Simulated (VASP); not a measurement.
AlAs, 2 atoms in the cell. The structure is tetragonal, space group I-4m2 (No. 119). Conventional cell: a = 3.903 Å, b = 3.903 Å, c = 5.802 Å, α = 90.00°, β = 90.00°, γ = 90.00°. Al (site symmetry -4m2) has 4 As at 2.43 Å within 3.2 Å. Within 3.2 Å of As (site symmetry -4m2) lie 4 Al at 2.43 Å.  This cell differs from its parent crystal: strain -0.025 along x and y, +0.025 along z.

| Item | Value |
| --- | --- |
| Program | VASP 6.6.1 |
| Task | single point |
| Functional | PBEsol |
| Potentials or basis | VASP PAW PBE potentials, release 64 (Al, As) |
| Cutoff | 500 eV |
| k mesh | 8 × 8 × 8 |
| Occupations | gaussian, width 0.05 eV |
| Spin | no spin polarisation |
| Dipole correction | no |
| Further INCAR settings | ALGO = Normal; EDIFF = 1e-06; NBANDS = 11 |

Potentials or basis: VASP PAW PBE potentials, release 64 (Al, As).

Run with:

```console
$ cat potpaw_PBE.64/Al/POTCAR potpaw_PBE.64/As/POTCAR > POTCAR
$ mpirun -np 1 vasp_std > vasp.out
```

Hardware: 1 thread of AMD EPYC 9R45 96-Core Processor (Zen 5), with other jobs on the host.

**Question.** Estimate the wall time of this run.

**Answer.** Wall time 13 s on 1 thread of AMD EPYC 9R45 96-Core Processor (Zen 5), with other jobs on the host, peak memory 0.15 GiB. Counts: scf iterations 12, k points 59.
